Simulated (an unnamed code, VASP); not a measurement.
# LiSi2 in VASP and in the unnamed code

```xyz
6
Lattice="1.7820 2.6319 0.0273 -5.0893 2.4946 0.0064 -0.0319 -1.6936 5.7603" Properties=species:S:1:pos:R:3 pbc="T T T"
Li    0.0035    0.0044    0.0015
Li   -1.6883    0.8685    5.7770
Si   -1.7177    0.7670    2.1132
Si   -3.3573    3.3302    2.1332
Si    0.0225    0.1094    3.6582
Si   -1.6268    2.6560    3.6822
```

Change from the starting cell: cadmium chloride type (R-3m, No. 166); cell x2, atoms moved at random (sigma 0.05 Å) and cell strained at random (1.5 %), then relaxed without symmetry.

Alike in both runs: functional PBE; k mesh 8 × 4 × 8; occupations gaussian, width 0.1 eV; no spin polarisation.

The unnamed code relaxed the structure, and its values are those at the end. VASP's run is a single point on that final structure, the one shown.

|  | VASP | unnamed code |
| --- | --- | --- |
| version | VASP 6.6.1 | unnamed code |
| potentials or method | VASP PAW PBE potentials, release 64 (Li_sv, Si) | scalar-relativistic, plane waves, PAW |
| plane-wave cutoff (eV) | 520 | 420 |
| valence electrons in the cell | 22 | 22 |

|  | VASP | unnamed code | unnamed code less VASP |
| --- | --- | --- | --- |
| gap on the k mesh at the Fermi level (eV) | none | none | - |
| rms of the force components (eV/Å) | 0.014 | 0.007 | -0.0075 |

A gap of «none» marks a metal or a gap that the smearing closes. With one functional, cell and mesh, what is left measures potentials, basis and numerics.

Noted on VASP's run: the cutoff is under 1.25 times that of the potentials, so the pressure is a little rough.

Cost of the runs:

|  | VASP | unnamed code |
| --- | --- | --- |
| wall time | not given | 230 s |
| run on | 1 core | 1 thread |
| processor | Intel Xeon 8259CL | Arm Neoverse V1 |
| launch command | `mpirun -np 1 vasp_std > vasp.out` | `dft run input.yaml --threads 1 --pin off --max-ram 2560MiB --backend cpu --events-out ev --progress --plain --runs-dir out` |

Each run was timed once on a shared host, so it is rough. The unnamed code's time covers its whole relaxation, of 9 steps. The unnamed code was a development build.
